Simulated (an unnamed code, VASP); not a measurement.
# One calculation of In, two programs

```xyz
3
Lattice="5.5864 0.0000 0.0000 -2.7932 4.8380 0.0000 0.0000 0.0000 3.4952" Properties=species:S:1:pos:R:3 pbc="T T T"
In    0.0000    0.0000    0.0000
In    0.0000    3.2253    1.7476
In    2.7932    1.6127    1.7476
```

Alike in both runs: functional BLYP; k mesh 7 × 7 × 10; occupations fermi-dirac, width 0.1 eV; no spin polarisation.

The unnamed code relaxed the structure, and its values are those at the end. VASP's run is a single point on that final structure, the one shown.

|  | VASP | unnamed code |
| --- | --- | --- |
| version | VASP 6.6.1 | unnamed code |
| potentials or method | VASP PAW PBE potentials, release 64 (In_d) | plane waves (420 eV) with PAW, scalar-relativistic |
| plane-wave cutoff (eV) | 520 | 420 |
| valence electrons in the cell | 39 | 39 |

```tsv
	VASP	unnamed code	unnamed code less VASP
pressure (GPa)	0.0	0.0	+0.03
```

VASP's potentials were made for PBE, not for BLYP. With one functional, cell and mesh, what is left measures potentials, basis and numerics.

Cost of the runs:

|  | unnamed code | VASP |
| --- | --- | --- |
| wall time | 15 s | not given |
| run on | 2 threads | 1 core |
| processor | Arm Neoverse V2 | Intel Xeon Platinum 8488C (Sapphire Rapids) |
| launch command | not recorded | `mpirun -np 1 vasp_std > vasp.out` |

Each run was timed once on a shared host, so it is rough. The unnamed code's time covers its whole relaxation, of 6 steps. The unnamed code was a development build. These times show the scale of the cost.
